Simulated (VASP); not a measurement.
# GaN (F-43m) in VASP: notebook

The runs below take GaN through single point, with HSE06, PBE0.

Everything below comes from runs of VASP 6.6.1. Logs are shortened: lines on timing, memory, paths and dates and some standing lists are left out, and cuts for length are marked.

### 1 The cell of the first run

It takes space group F-43m (No. 216, cubic). Conventional cell: a = 4.507 Å, b = 4.507 Å, c = 4.507 Å, α = 90.00°, β = 90.00°, γ = 90.00°. Ga (site symmetry -43m) has 4 N at 1.95 Å within 2.6 Å. N (site symmetry -43m) has 4 Ga at 1.95 Å within 2.6 Å.

### 2 Single point, HSE06

File POSCAR:

```
GaN
1.0
    0.0000000000      2.2535006075      2.2535006075
    2.2535006075      0.0000000000      2.2535006075
    2.2535006075      2.2535006075      0.0000000000
Ga N
1 1
Direct
    0.0000000000      0.0000000000      0.0000000000
    0.2500000000      0.2500000000      0.2500000000
```

File INCAR.step1:

```
PREC     = Accurate       # precision mode
ENCUT    = 520            # plane-wave cutoff, eV
EDIFF    = 1E-5           # SCF threshold, eV
ISMEAR   = -1             # smearing method
SIGMA    = 0.05           # smearing width, eV
LREAL    = False          # projectors in reciprocal space
LASPH    = True           # aspherical terms in the spheres
NELM     = 100            # most SCF steps
ALGO     = Normal         # electronic algorithm
ISIF     = 2              # what is computed and relaxed
LWAVE    = True           # write WAVECAR
LCHARG   = False          # write CHGCAR
GGA      = PE             # functional
NBANDS   = 16             # bands
KPAR     = 2
```

File INCAR.step2:

```
PREC     = Accurate       # precision mode
ENCUT    = 520            # plane-wave cutoff, eV
EDIFF    = 1E-7           # SCF threshold, eV
ISMEAR   = -1             # smearing method
SIGMA    = 0.05           # smearing width, eV
LREAL    = False          # projectors in reciprocal space
LASPH    = True           # aspherical terms in the spheres
NELM     = 100            # most SCF steps
ALGO     = Normal         # electronic algorithm
ISIF     = 2              # what is computed and relaxed
LWAVE    = False          # write WAVECAR
LCHARG   = False          # write CHGCAR
GGA      = PE             # functional
LHFCALC  = True           # exact exchange
HFSCREEN = 0.2079         # screening, 1/A
PRECFOCK = Normal       
ISTART   = 1            
NBANDS   = 16             # bands
KPAR     = 2
```

File KPOINTS:

```
Automatic mesh
0
Gamma
  8 8 8
```

Potentials or basis: VASP PAW PBE potentials, release 64 (Ga_d, N).

Launch:

```
cat potpaw_PBE.64/Ga_d/POTCAR potpaw_PBE.64/N/POTCAR > POTCAR
cp INCAR.step1 INCAR
mpirun -np 2 vasp_std > vasp.out
cp INCAR.step2 INCAR
mpirun -np 2 vasp_std > vasp.out
```

OUTCAR:

```text
PREC = Accurate
   ENCUT = 520
   EDIFF = 1E-7
   ISMEAR = -1
   LREAL = False
   LASPH = True
   NELM = 100
   ISIF = 2
   GGA = PE
   LHFCALC = True
   HFSCREEN = 0.2079
   PRECFOCK = Normal
   ISTART = 1

 ion  position               nearest neighbor table
   1  0.000  0.000  0.000-   2 1.95   2 1.95   2 1.95   2 1.95
   2  0.250  0.250  0.250-   1 1.95   1 1.95   1 1.95   1 1.95

  LATTYP: Found a face centered cubic cell.
 ALAT       =     4.5070012150

  Lattice vectors:

 A1 = (   0.0000000000,   2.2535006075,   2.2535006075)
 A2 = (   2.2535006075,   0.0000000000,   2.2535006075)
 A3 = (   2.2535006075,   2.2535006075,   0.0000000000)

Analysis of symmetry for initial positions (statically):
=====================================================================
 Subroutine PRICEL returns:
 Original cell was already a primitive cell.

 Routine SETGRP: Setting up the symmetry group for a
 face centered cubic supercell.

 Subroutine GETGRP returns: Found 24 space group operations
 (whereof 24 operations were pure point group operations)
 out of a pool of 48 trial point group operations.

The static configuration has the point symmetry T_d .

Analysis of symmetry for dynamics (positions and initial velocities):
=====================================================================
 Subroutine PRICEL returns:
 Original cell was already a primitive cell.

 Routine SETGRP: Setting up the symmetry group for a
 face centered cubic supercell.

 Subroutine GETGRP returns: Found 24 space group operations
 (whereof 24 operations were pure point group operations)
 out of a pool of 48 trial point group operations.

The dynamic configuration has the point symmetry T_d .

 Subroutine INISYM returns: Found 24 space group operations
 (whereof 24 operations are pure point group operations),
 and found     1 'primitive' translations

----------------------------------------------------------------------------------------

                                     Primitive cell

  volume of cell :      22.8877

  direct lattice vectors                    reciprocal lattice vectors
     0.000000000  2.253500607  2.253500607    -0.221877020  0.221877020  0.221877020
     2.253500607  0.000000000  2.253500607     0.221877020 -0.221877020  0.221877020
     2.253500607  2.253500607  0.000000000     0.221877020  0.221877020 -0.221877020

  length of vectors
     3.186931122  3.186931122  3.186931122     0.384302272  0.384302272  0.384302272

  position of ions in fractional coordinates (direct lattice)
     0.000000000  0.000000000  0.000000000
     0.250000000  0.250000000  0.250000000

  ion indices of the primitive-cell ions
   primitive index   ion index
                 1           1
                 2           2

----------------------------------------------------------------------------------------

 KPOINTS: Automatic mesh

Automatic generation of k-mesh.
 Grid dimensions read from file:
 generate k-points for:    8    8    8

 Generating k-lattice:

  Cartesian coordinates                     Fractional coordinates (reciprocal lattice)
    -0.027734628  0.027734628  0.027734628     0.125000000  0.000000000  0.000000000
     0.027734628 -0.027734628  0.027734628     0.000000000  0.125000000  0.000000000
     0.027734628  0.027734628 -0.027734628     0.000000000  0.000000000  0.125000000

  Length of vectors
     0.048037784  0.048037784  0.048037784

  Shift w.r.t. Gamma in fractional coordinates (k-lattice)
     0.000000000  0.000000000  0.000000000

 Subroutine IBZKPT returns following result:
 ===========================================

 Found     29 irreducible k-points:

 Following reciprocal coordinates:
            Coordinates               Weight
  0.000000  0.000000  0.000000      1.000000
  0.125000  0.000000  0.000000      8.000000
  0.250000  0.000000  0.000000      8.000000
  0.375000  0.000000  0.000000      8.000000
  0.500000  0.000000  0.000000      4.000000
  0.125000  0.125000  0.000000      6.000000
[... 16 lines left out ...]
  0.500000  0.250000  0.125000     48.000000
 -0.375000  0.250000  0.125000     24.000000
 [... further k-points ...]
   k-points           NKPTS =     29   k-points in BZ     NKDIM =    512   number of bands    NBANDS=     16
   number of dos      NEDOS =    301   number of ions     NIONS =      2
   total plane-waves  NPLWV =  13824
   dimension x,y,z NGX =    24 NGY =   24 NGZ =   24
   dimension x,y,z NGXF=    48 NGYF=   48 NGZF=   48
   ions per type =               1   1
   NGX,Y,Z   is equivalent  to a cutoff of  12.52, 12.52, 12.52 a.u.
   NGXF,Y,Z  is equivalent  to a cutoff of  25.04, 25.04, 25.04 a.u.
 SYSTEM =  unknown system
   PREC   = accura    normal or accurate (medium, high low for compatibility)
   ISTART =      1    job   : 0-new  1-cont  2-samecut
   ICHARG =      0    charge: 1-file 2-atom 10-const
   ISPIN  =      1    spin polarized calculation?
   LNONCOLLINEAR =      F non collinear calculations
   LSORBIT =      F    spin-orbit coupling
   LASPH  =      T    aspherical Exc in radial PAW
   ENCUT  =  520.0 eV  38.22 Ry    6.18 a.u.   5.93  5.93  5.93*2*pi/ulx,y,z
   NELM   =    100;   NELMIN=  2; NELMDL=  0     # of ELM steps
   EDIFF  = 0.1E-06   stopping-criterion for ELM
   LREAL  =      F    real-space projection
   EDIFFG = 0.1E-05   stopping-criterion for IOM
   NSW    =      0    number of steps for IOM
   IBRION =     -1    ionic relax: 0-MD 1-quasi-New 2-CG
   NFREE  =      0    steps in history (QN), initial steepest desc. (CG)
   ISIF   =      2    stress and relaxation
   ISYM   =      3    0-nonsym 1-usesym 2-fastsym
   POTIM  = 0.5000    time-step for ionic-motion
   TEBEG  =    0.0;   TEEND  =   0.0 temperature during run
   PSTRESS=    0.0 pullay stress
   NELECT =      18.0000    total number of electrons
   NUPDOWN=      -1.0000    fix difference up-down
   EMIN   =  10.00;   EMAX   =-10.00  energy-range for DOS
   EFERMI =   0.00;   METHOD = LEGACY
   ISMEAR =    -1;   SIGMA  =   0.05  broadening in eV -4-tet -1-fermi 0-gaus
   EFERMI_NEDOS =   21; number of points for ismear=-14 and -15
   IALGO  =     38    algorithm
   IMIX   =      1    mixing-type and parameters
     AMIX     =   0.40;   BMIX     =  1.00
     AMIX_MAG =   1.60;   BMIX_MAG =  1.00
  volume/ion in A,a.u.               =      11.44        77.23
  Fermi-wavevector in a.u.,A,eV,Ry     =   1.511117  2.855596 31.068543  2.283473
  Thomas-Fermi vector in A             =   2.621216
   LORBIT       =      0    0 simple, 1 ext, 2 COOP (PROOUT), +10 PAW based schemes
   GGA     = PE    functional components
   LHFCALC =     T    Hartree Fock is set to
   PRECFOCK=normal    Normal, Fast or Accurate (Low or Medium for compatibility)
   ENCUT4O =  -1.0   cutoff for four orbital integrals eV
   NKREDX  =     1    reduce k-point grid by
   NKREDY  =     1    reduce k-point grid by
   NKREDZ  =     1    reduce k-point grid by
   AEXX    =    0.2500 exact exchange contribution
   HFSCREEN=    0.2079 screening length (either q_TF or 0.3 A-1)
   HFSCREENC=   0.2079 screening length for correlation (either q_TF or 0.3 A-1)
   ENCUTFOCK=  -1.0 apply spherical cutoff to Coloumb kernel
   IVDW    =     0    specifies the selected vdW correction
   LEPSILON=     F    determine dielectric tensor
   LRPA    =     F    only Hartree local field effects (RPA)
 non-spin polarized calculation
  energy-cutoff  :      520.00
  volume of cell :       22.89
 maximum number of plane-waves:       636
  NGX = 18; NGY = 18; NGZ = 18

 number of electron      18.0000004 magnetization

 Free energy of the ion-electron system (eV)
  ---------------------------------------------------
  ext. energy  EPLUGINS =         0.00000000
  ---------------------------------------------------
  free energy    TOTEN  =       -14.74067682 eV

  energy without entropy =      -14.74067682  energy(sigma->0) =      -14.74067682

 E-fermi :   5.4282     XC(G=0):  -9.5631

 val. band max:        4.4595191638   @ k =   0.0000   0.0000   0.0000
 cond. band min:       7.4306950847   @ k =   0.0000   0.0000   0.0000
 fundamental gap:      2.9711759209
 Fermi energy:         5.4281702912

 k-point     1 :       0.0000    0.0000    0.0000
  band No.  band energies     occupation
      1     -12.9811      2.00000
      2     -11.1128      2.00000
      3     -11.1128      2.00000
      4     -11.1128      2.00000
      5     -10.7967      2.00000
      6     -10.7967      2.00000
[... 8 lines left out ...]
     15      24.9465      0.00000
     16      24.9466      0.00000

 k-point     2 :       0.1250    0.0000    0.0000
  band No.  band energies     occupation
      1     -12.8308      2.00000
      2     -11.0934      2.00000
      3     -11.0934      2.00000
      4     -11.0128      2.00000
      5     -10.7984      2.00000
      6     -10.7984      2.00000
[... 8 lines left out ...]
     15      23.2688      0.00000
     16      23.3267      0.00000

 k-point     3 :       0.2500    0.0000    0.0000
  band No.  band energies     occupation
      1     -12.5496      2.00000
      2     -11.0545      2.00000
      3     -11.0545      2.00000
      4     -10.7933      2.00000
      5     -10.7933      2.00000
      6     -10.5731      2.00000
[... 8 lines left out ...]
     15      22.9098      0.00000
     16      22.9098      0.00000

 k-point     4 :       0.3750    0.0000    0.0000
  band No.  band energies     occupation
      1     -12.4016      2.00000
      2     -11.0310      2.00000
      3     -11.0310      2.00000
      4     -10.7716      2.00000
      5     -10.7716      2.00000
      6      -9.7129      2.00000
[... 8 lines left out ...]
     15      24.5054      0.00000
     16      24.5054      0.00000
[... 324 lines left out ...]
 k-point    22 :       0.3750    0.2500    0.1250
  band No.  band energies     occupation
      1     -12.4071      2.00000
      2     -11.0112      2.00000
      3     -10.9931      2.00000
      4     -10.8655      2.00000
      5     -10.7695      2.00000
      6     -10.1092      2.00000
[... 8 lines left out ...]
     15      25.3354      0.00000
     16      27.6467      0.00000

 k-point    23 :       0.5000    0.2500    0.1250
  band No.  band energies     occupation
      1     -12.3276      2.00000
      2     -11.0047      2.00000
      3     -10.9621      2.00000
      4     -10.8419      2.00000
      5     -10.7663      2.00000
      6      -9.2760      2.00000
[... 8 lines left out ...]
     15      25.4934      0.00000
     16      27.3969      0.00000

 k-point    24 :      -0.3750    0.2500    0.1250
  band No.  band energies     occupation
      1     -12.3095      2.00000
      2     -11.0085      2.00000
      3     -10.9514      2.00000
      4     -10.8191      2.00000
      5     -10.7696      2.00000
      6      -8.7852      2.00000
[... 8 lines left out ...]
     15      24.9921      0.00000
     16      27.3585      0.00000

 [... further k-points ...]

------------------------ aborting loop because EDIFF is reached ----------------------------------------

  FORCE on cell =-STRESS in cart. coord.  units (eV):
  Direction    XX          YY          ZZ          XY          YZ          ZX
  --------------------------------------------------------------------------------------
  -------------------------------------------------------------------------------------
  Total       -0.1854782     -0.1854782     -0.1854782     -0.0000000     -0.0000000      0.0000000
  in kB      -12.9837592    -12.9837592    -12.9837592     -0.0000000     -0.0000000      0.0000000
  external PRESSURE =     -12.9837592 kB  Pullay stress =       0.0000000 kB

 VOLUME and BASIS-vectors are now :
 -----------------------------------------------------------------------------
  energy-cutoff  :      520.00
  volume of cell :       22.89
      direct lattice vectors                 reciprocal lattice vectors
     0.000000000  2.253500607  2.253500607    -0.221877020  0.221877020  0.221877020
     2.253500607  0.000000000  2.253500607     0.221877020 -0.221877020  0.221877020
     2.253500607  2.253500607  0.000000000     0.221877020  0.221877020 -0.221877020

 POSITION                                       TOTAL-FORCE (eV/Angst)
 -----------------------------------------------------------------------------------
      0.00000      0.00000      0.00000         0.000000     -0.000000      0.000000
      1.12675      1.12675      1.12675        -0.000000      0.000000     -0.000000
 -----------------------------------------------------------------------------------
    total drift:                                0.000001     -0.000002      0.000000

  FREE ENERGIE OF THE ION-ELECTRON SYSTEM (eV)
  ---------------------------------------------------
  free  energy   TOTEN  =       -14.7406768170 eV

  energy  without entropy=      -14.7406768170  energy(sigma->0) =      -14.74067682
```

Wall time 34 min (2 MPI ranks of Intel Xeon 6975P-C (Granite Rapids), shared host); peak memory 0.25 GiB.

Results:

```
Free energy            : -14.7407 eV
Pressure               : -1.3 GPa
Band gap on the k mesh : 2.97 eV
```

Levels at points of the mesh, in eV from the valence-band top:
```tsv
k point	band 6	band 7	band 8	band 9	band 10	band 11	band 12	band 13
(0.00, 0.00, 0.00)	-15.26	0.00	0.00	0.00	2.97	11.91	11.91	11.91
(0.50, 0.00, 0.00)	-13.61	-7.54	-1.04	-1.04	6.08	10.42	11.90	11.90
(0.50, 0.50, 0.00)	-13.05	-6.57	-2.91	-2.91	4.45	8.15	13.57	16.03
```

Caveat: the PAW data sets were made with another functional, which shifts forces and pressure a little.

### 3 Single point, PBE0

POSCAR is that of step 2.

File INCAR.step1:

```
ALGO     = Normal         # electronic algorithm
EDIFF    = 1E-5           # SCF threshold, eV
ENCUT    = 520            # plane-wave cutoff, eV
GGA      = PE             # functional
ISIF     = 2              # what is computed and relaxed
ISMEAR   = -1             # smearing method
KPAR     = 2            
LASPH    = True           # aspherical terms in the spheres
LCHARG   = False          # write CHGCAR
LREAL    = False          # projectors in reciprocal space
LWAVE    = True           # write WAVECAR
NBANDS   = 16             # bands
NELM     = 80             # most SCF steps
PREC     = Accurate       # precision mode
SIGMA    = 0.05           # smearing width, eV
```

File INCAR.step2:

```
AEXX     = 0.25           # exact-exchange fraction
ALGO     = Normal         # electronic algorithm
EDIFF    = 1E-6           # SCF threshold, eV
ENCUT    = 520            # plane-wave cutoff, eV
GGA      = PE             # functional
ISIF     = 2              # what is computed and relaxed
ISMEAR   = -1             # smearing method
ISTART   = 1            
KPAR     = 2            
LASPH    = True           # aspherical terms in the spheres
LCHARG   = False          # write CHGCAR
LHFCALC  = True           # exact exchange
LREAL    = False          # projectors in reciprocal space
LWAVE    = False          # write WAVECAR
NBANDS   = 16             # bands
NELM     = 80             # most SCF steps
PREC     = Accurate       # precision mode
PRECFOCK = Normal       
SIGMA    = 0.05           # smearing width, eV
```

File KPOINTS:

```
k-points
0
Gamma
  8 8 8
```

Potentials or basis: VASP PAW PBE potentials, release 64 (Ga_d, N).

Launch:

```
cat potpaw_PBE.64/Ga_d/POTCAR potpaw_PBE.64/N/POTCAR > POTCAR
cp INCAR.step1 INCAR
mpirun -np 2 vasp_std > vasp.out
cp INCAR.step2 INCAR
mpirun -np 2 vasp_std > vasp.out
```

Run time: 32 min. Hardware: 2 MPI ranks of Intel Xeon 6975P-C (Granite Rapids), shared host; peak memory 0.16 GiB.

Results (log left out):

```yaml
Free_energy: -15.6596 eV
Pressure: -1.4 GPa
Band_gap_on_the_k_mesh: 3.67 eV
```

Levels at points of the mesh, in eV from the valence-band top:
```csv
k point,band 7,band 8,band 9,band 10,band 11,band 12
"(0.00, 0.00, 0.00)",0.00,0.00,0.00,3.67,12.67,12.67
"(0.50, 0.00, 0.00)",-7.60,-1.06,-1.06,6.81,11.18,12.66
"(0.50, 0.50, 0.00)",-6.62,-2.93,-2.93,5.18,8.89,14.34
```

Caveat: the PAW data sets were made with another functional, which shifts forces and pressure a little.
